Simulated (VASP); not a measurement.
# BaNaClO (P4mm) in VASP: single point with PBEsol

Aim: the single point of BaNaClO with PBEsol.

Everything below comes from runs of VASP 6.6.1. Logs are shortened: lines on timing, memory, paths and dates and some standing lists are left out, and cuts for length are marked.

## (1) The cell of the first run

The structure is tetragonal, space group P4mm (No. 99). Conventional cell: a = 3.922 Å, b = 3.922 Å, c = 11.074 Å, α = 90.00°, β = 90.00°, γ = 90.00°. Within 3.6 Å of Ba (site symmetry 4mm) lie 5 O at 2.72 to 2.77 Å and 1 Cl at 2.81 Å. Ba (site symmetry 4mm) has 5 O at 2.72 to 2.77 Å and 1 Cl at 2.72 Å within 3.6 Å. O (site symmetry 4mm) has 5 Ba at 2.72 to 2.77 Å and 1 Na at 2.81 Å within 3.6 Å. O (site symmetry 4mm) has 5 Ba at 2.72 to 2.77 Å and 1 Na at 2.72 Å within 3.6 Å. Within 3.6 Å of Na (site symmetry 4mm) lie 1 O at 2.72 Å and 5 Cl at 2.77 to 2.81 Å. Na (site symmetry 4mm) has 5 Cl at 2.77 to 2.81 Å and 1 O at 2.81 Å within 3.7 Å. Within 3.6 Å of Cl (site symmetry 4mm) lie 1 Ba at 2.72 Å and 5 Na at 2.77 to 2.81 Å. Within 3.7 Å of Cl (site symmetry 4mm) lie 5 Na at 2.77 to 2.81 Å and 1 Ba at 2.81 Å.

## (2) Single point, PBEsol

INCAR

```
SYSTEM = BaNaClO
PREC = Accurate
ENCUT = 520
EDIFF = 1E-6
ISMEAR = 0
SIGMA = 0.05
LREAL = .FALSE.
LASPH = .TRUE.
NELM = 120
ALGO = Normal
ISIF = 2
LWAVE = .FALSE.
LCHARG = .FALSE.
GGA = PS
NBANDS = 40
GGA_COMPAT = .FALSE.
```

KPOINTS

```
Automatic mesh
0
G
  8 8 4
  0 0 0
```

POSCAR

```
BaNaClO
1.0
   -3.9215619901      0.0000000000      0.0000000000
    0.0000000000     -3.9215619901      0.0000000000
    0.0000000000      0.0000000000     11.0743110964
Ba O Na Cl
2 2 2 2
Direct
    0.0000000000      0.0000000000      0.0000000000
    0.5000000000      0.5000000000      0.7539524441
    0.5000000000      0.5000000000      0.0000000000
    0.0000000000      0.0000000000      0.7539524441
    0.0000000000      0.0000000000      0.5079048881
    0.5000000000      0.5000000000      0.2539524441
    0.5000000000      0.5000000000      0.5079048881
    0.0000000000      0.0000000000      0.2539524441
```

Potentials or basis: VASP PAW PBE potentials, release 64 (Ba_sv, O, Na_pv, Cl).

The run is started by

```sh
> cat potpaw_PBE.64/Ba_sv/POTCAR potpaw_PBE.64/O/POTCAR potpaw_PBE.64/Na_pv/POTCAR potpaw_PBE.64/Cl/POTCAR > POTCAR
> mpirun -np 1 vasp_std > vasp.out
```

OUTCAR:

```text
SYSTEM = BaNaClO
   PREC = Accurate
   ENCUT = 520
   EDIFF = 1E-6
   ISMEAR = 0
   LREAL = .FALSE.
   LASPH = .TRUE.
   NELM = 120
   ISIF = 2
   GGA = PS

 ion  position               nearest neighbor table
   1  0.000  0.000  0.000-   4 2.72   3 2.77   3 2.77   3 2.77   3 2.77   8 2.81   2 3.89   2 3.89
                             2 3.89   2 3.89
   2  0.500  0.500  0.754-   3 2.72   7 2.72   4 2.77   4 2.77   4 2.77   4 2.77   1 3.89   1 3.89
                             1 3.89   1 3.89
   3  0.500  0.500  0.000-   2 2.72   1 2.77   1 2.77   1 2.77   1 2.77
   4  0.000  0.000  0.754-   1 2.72   2 2.77   2 2.77   2 2.77   2 2.77
   5  0.000  0.000  0.508-
   6  0.500  0.500  0.254-
   7  0.500  0.500  0.508-   2 2.72
   8  0.000  0.000  0.254-   1 2.81

  LATTYP: Found a simple tetragonal cell.
 ALAT       =     3.9215619901
 C/A-ratio  =     2.8239541092

  Lattice vectors:

 A1 = (  -3.9215619901,   0.0000000000,   0.0000000000)
 A2 = (   0.0000000000,  -3.9215619901,   0.0000000000)
 A3 = (   0.0000000000,   0.0000000000,  11.0743110964)

Analysis of symmetry for initial positions (statically):
=====================================================================
 Subroutine PRICEL returns:
 Original cell was already a primitive cell.

 Routine SETGRP: Setting up the symmetry group for a
 simple tetragonal supercell.

 Subroutine GETGRP returns: Found  8 space group operations
 (whereof  8 operations were pure point group operations)
 out of a pool of 16 trial point group operations.

The static configuration has the point symmetry C_4v.

Analysis of symmetry for dynamics (positions and initial velocities):
=====================================================================
 Subroutine PRICEL returns:
 Original cell was already a primitive cell.

 Routine SETGRP: Setting up the symmetry group for a
 simple tetragonal supercell.

 Subroutine GETGRP returns: Found  8 space group operations
 (whereof  8 operations were pure point group operations)
 out of a pool of 16 trial point group operations.

The dynamic configuration has the point symmetry C_4v.

 Subroutine INISYM returns: Found  8 space group operations
 (whereof  8 operations are pure point group operations),
 and found     1 'primitive' translations

----------------------------------------------------------------------------------------

                                     Primitive cell

  volume of cell :     170.3079

  direct lattice vectors                    reciprocal lattice vectors
    -3.921561990  0.000000000  0.000000000    -0.255000432  0.000000000  0.000000000
     0.000000000 -3.921561990  0.000000000     0.000000000 -0.255000432  0.000000000
     0.000000000  0.000000000 11.074311096     0.000000000  0.000000000  0.090299071

  length of vectors
     3.921561990  3.921561990 11.074311096     0.255000432  0.255000432  0.090299071

  position of ions in fractional coordinates (direct lattice)
     0.000000000  0.000000000  0.000000000
     0.500000000  0.500000000  0.753952444
     0.500000000  0.500000000  0.000000000
     0.000000000  0.000000000  0.753952444
     0.000000000  0.000000000  0.507904888
     0.500000000  0.500000000  0.253952444
     0.500000000  0.500000000  0.507904888
     0.000000000  0.000000000  0.253952444

  ion indices of the primitive-cell ions
   primitive index   ion index
                 1           1
                 2           2
                 3           3
                 4           4
                 5           5
                 6           6
                 7           7
                 8           8

----------------------------------------------------------------------------------------

 KPOINTS: Automatic mesh

Automatic generation of k-mesh.
 Grid dimensions read from file:
 generate k-points for:    8    8    4

 Generating k-lattice:

  Cartesian coordinates                     Fractional coordinates (reciprocal lattice)
    -0.031875054  0.000000000  0.000000000     0.125000000  0.000000000  0.000000000
     0.000000000 -0.031875054  0.000000000     0.000000000  0.125000000  0.000000000
     0.000000000  0.000000000  0.022574768     0.000000000  0.000000000  0.250000000

  Length of vectors
     0.031875054  0.031875054  0.022574768

  Shift w.r.t. Gamma in fractional coordinates (k-lattice)
     0.000000000  0.000000000  0.000000000

 Subroutine IBZKPT returns following result:
 ===========================================

 Found     45 irreducible k-points:

 Following reciprocal coordinates:
            Coordinates               Weight
  0.000000  0.000000  0.000000      1.000000
  0.125000  0.000000  0.000000      4.000000
  0.250000  0.000000  0.000000      4.000000
  0.375000  0.000000  0.000000      4.000000
  0.500000  0.000000  0.000000      2.000000
  0.125000  0.125000  0.000000      4.000000
[... 16 lines left out ...]
  0.375000  0.125000  0.250000     16.000000
  0.500000  0.125000  0.250000      8.000000
 [... further k-points ...]
   k-points           NKPTS =     45   k-points in BZ     NKDIM =     45   number of bands    NBANDS=     40
   number of dos      NEDOS =    301   number of ions     NIONS =      8
   total plane-waves  NPLWV =  75600
   dimension x,y,z NGX =    30 NGY =   30 NGZ =   84
   dimension x,y,z NGXF=    60 NGYF=   60 NGZF=  168
   ions per type =               2   2   2   2
   NGX,Y,Z   is equivalent  to a cutoff of  12.72, 12.72, 12.61 a.u.
   NGXF,Y,Z  is equivalent  to a cutoff of  25.44, 25.44, 25.22 a.u.
 SYSTEM =  BaNaClO
   PREC   = accura    normal or accurate (medium, high low for compatibility)
   ISTART =      0    job   : 0-new  1-cont  2-samecut
   ICHARG =      2    charge: 1-file 2-atom 10-const
   ISPIN  =      1    spin polarized calculation?
   LNONCOLLINEAR =      F non collinear calculations
   LSORBIT =      F    spin-orbit coupling
   LASPH  =      T    aspherical Exc in radial PAW
   ENCUT  =  520.0 eV  38.22 Ry    6.18 a.u.   7.29  7.29 20.59*2*pi/ulx,y,z
   NELM   =    120;   NELMIN=  2; NELMDL= -5     # of ELM steps
   EDIFF  = 0.1E-05   stopping-criterion for ELM
   LREAL  =      F    real-space projection
   EDIFFG = 0.1E-04   stopping-criterion for IOM
   NSW    =      0    number of steps for IOM
   IBRION =     -1    ionic relax: 0-MD 1-quasi-New 2-CG
   NFREE  =      0    steps in history (QN), initial steepest desc. (CG)
   ISIF   =      2    stress and relaxation
   ISYM   =      2    0-nonsym 1-usesym 2-fastsym
   POTIM  = 0.5000    time-step for ionic-motion
   TEBEG  =    0.0;   TEEND  =   0.0 temperature during run
   PSTRESS=    0.0 pullay stress
   NELECT =      60.0000    total number of electrons
   NUPDOWN=      -1.0000    fix difference up-down
   EMIN   =  10.00;   EMAX   =-10.00  energy-range for DOS
   EFERMI =   0.00;   METHOD = LEGACY
   ISMEAR =     0;   SIGMA  =   0.05  broadening in eV -4-tet -1-fermi 0-gaus
   EFERMI_NEDOS =   21; number of points for ismear=-14 and -15
   IALGO  =     38    algorithm
   IMIX   =      4    mixing-type and parameters
     AMIX     =   0.40;   BMIX     =  1.00
     AMIX_MAG =   1.60;   BMIX_MAG =  1.00
  volume/ion in A,a.u.               =      21.29       143.66
  Fermi-wavevector in a.u.,A,eV,Ry     =   1.156237  2.184972 18.189419  1.336885
  Thomas-Fermi vector in A             =   2.292859
   LORBIT       =      0    0 simple, 1 ext, 2 COOP (PROOUT), +10 PAW based schemes
   GGA     = PS    functional components
   LHFCALC =     F    Hartree Fock is set to
   AEXX    =    0.0000 exact exchange contribution
   IVDW    =     0    specifies the selected vdW correction
   LEPSILON=     F    determine dielectric tensor
   LRPA    =     F    only Hartree local field effects (RPA)
 non-spin polarized calculation
 Gauss-broadening in eV      SIGMA  =   0.05
  energy-cutoff  :      520.00
  volume of cell :      170.31
 maximum number of plane-waves:      4612
 NGX is ok and might be reduce to    30
   NGX = 15   NGY = 15   NGZ = 41

 number of electron      60.0000022 magnetization

 Free energy of the ion-electron system (eV)
  ---------------------------------------------------
  ext. energy  EPLUGINS =         0.00000000
  ---------------------------------------------------
  free energy    TOTEN  =       -37.91395154 eV

  energy without entropy =      -37.91395154  energy(sigma->0) =      -37.91395154

 E-fermi :   2.4845     XC(G=0):  -9.1949

 val. band max:        2.2095045446   @ k =   0.5000   0.5000   0.0000
 cond. band min:       4.5392464149   @ k =   0.0000   0.0000   0.0000
 fundamental gap:      2.3297418703
 Fermi energy:         2.4845114727

 k-point     1 :       0.0000    0.0000    0.0000
  band No.  band energies     occupation
      1     -23.6362      2.00000
      2     -23.4608      2.00000
      3     -21.4788      2.00000
      4     -21.4788      2.00000
      5     -21.4561      2.00000
      6     -21.4561      2.00000
[... 32 lines left out ...]
     39       8.6284      0.00000
     40       9.0472      0.00000

 k-point     2 :       0.1250    0.0000    0.0000
  band No.  band energies     occupation
      1     -23.6170      2.00000
      2     -23.4542      2.00000
      3     -21.4822      2.00000
      4     -21.4784      2.00000
      5     -21.4599      2.00000
      6     -21.4557      2.00000
[... 32 lines left out ...]
     39       8.6881      0.00000
     40       9.0156      0.00000

 k-point     3 :       0.2500    0.0000    0.0000
  band No.  band energies     occupation
      1     -23.5672      2.00000
      2     -23.4412      2.00000
      3     -21.4903      2.00000
      4     -21.4774      2.00000
      5     -21.4687      2.00000
      6     -21.4549      2.00000
[... 32 lines left out ...]
     39       8.1925      0.00000
     40       9.3702      0.00000

 k-point     4 :       0.3750    0.0000    0.0000
  band No.  band energies     occupation
      1     -23.5068      2.00000
      2     -23.4377      2.00000
      3     -21.4983      2.00000
      4     -21.4770      2.00000
      5     -21.4764      2.00000
      6     -21.4540      2.00000
[... 32 lines left out ...]
     39       8.5368      0.00000
     40       9.1851      0.00000
[... 772 lines left out ...]
     39       8.2784      0.00000
     40       8.9771      0.00000

 k-point    23 :       0.3750    0.1250    0.2500
  band No.  band energies     occupation
      1     -23.4935      2.00000
      2     -23.4294      2.00000
      3     -21.4971      2.00000
      4     -21.4793      2.00000
      5     -21.4753      2.00000
      6     -21.4565      2.00000
[... 32 lines left out ...]
     39       8.6635      0.00000
     40       9.1588      0.00000

 k-point    24 :       0.5000    0.1250    0.2500
  band No.  band energies     occupation
      1     -23.4510      2.00000
      2     -23.4459      2.00000
      3     -21.5002      2.00000
      4     -21.4801      2.00000
      5     -21.4772      2.00000
      6     -21.4560      2.00000
[... 32 lines left out ...]
     39       8.9554      0.00000
     40       8.9796      0.00000

 [... further k-points ...]
[... 5 lines left out ...]
  --------------------------------------------------------------------------------------
  -------------------------------------------------------------------------------------
  Total       -0.6343781     -0.6343781      7.9033967      0.0000000      0.0000000     -0.0000000
  in kB       -5.9679325     -5.9679325     74.3514553      0.0000000      0.0000000     -0.0000000
  external PRESSURE =      20.8051968 kB  Pullay stress =       0.0000000 kB

 VOLUME and BASIS-vectors are now :
 -----------------------------------------------------------------------------
  energy-cutoff  :      520.00
  volume of cell :      170.31
      direct lattice vectors                 reciprocal lattice vectors
    -3.921561990  0.000000000  0.000000000    -0.255000432  0.000000000  0.000000000
     0.000000000 -3.921561990  0.000000000     0.000000000 -0.255000432  0.000000000
     0.000000000  0.000000000 11.074311096     0.000000000  0.000000000  0.090299071

 POSITION                                       TOTAL-FORCE (eV/Angst)
 -----------------------------------------------------------------------------------
      0.00000      0.00000      0.00000         0.000000     -0.000000     -1.264214
     -1.96078     -1.96078      8.34950         0.000000     -0.000000      1.915088
     -1.96078     -1.96078      0.00000         0.000000      0.000000      0.071229
      0.00000      0.00000      8.34950         0.000000     -0.000000     -0.081475
      0.00000      0.00000      5.62470         0.000000     -0.000000      0.414529
     -1.96078     -1.96078      2.81235         0.000000     -0.000000     -0.422981
     -1.96078     -1.96078      5.62470         0.000000     -0.000000     -2.173432
      0.00000      0.00000      2.81235         0.000000     -0.000000      1.541256
 -----------------------------------------------------------------------------------
    total drift:                               -0.000000     -0.000000     -0.000297

  FREE ENERGIE OF THE ION-ELECTRON SYSTEM (eV)
  ---------------------------------------------------
  free  energy   TOTEN  =       -37.9139515395 eV

  energy  without entropy=      -37.9139515395  energy(sigma->0) =      -37.91395154
```

Wall time 5.6 min (1 thread of Intel Xeon 8481C, shared host); peak memory 0.44 GiB.

Results:

```
Free energy            : -37.9140 eV
Pressure               : 2.1 GPa
Largest force          : 2.173 eV/Å
Band gap on the k mesh : 2.33 eV (least direct gap 2.46 eV)
```

Forces in eV/Å, atoms in the order of the input:
```
Ba   0.000  0.000 -1.264
Ba   0.000  0.000  1.915
O    0.000  0.000  0.071
O    0.000  0.000 -0.081
Na   0.000  0.000  0.415
Na   0.000  0.000 -0.423
Cl   0.000  0.000 -2.173
Cl   0.000  0.000  1.541
```

Stress tensor (GPa, compression positive):
```
-0.60  0.00  0.00
 0.00 -0.60  0.00
 0.00  0.00  7.44
```

Caveat: the stress differs along the axes, from -1 to 7 GPa; the PAW data sets were made with another functional, which shifts forces and pressure a little; spin-orbit coupling is left out, which moves the levels of the heavy elements. A k mesh can miss the band edges.
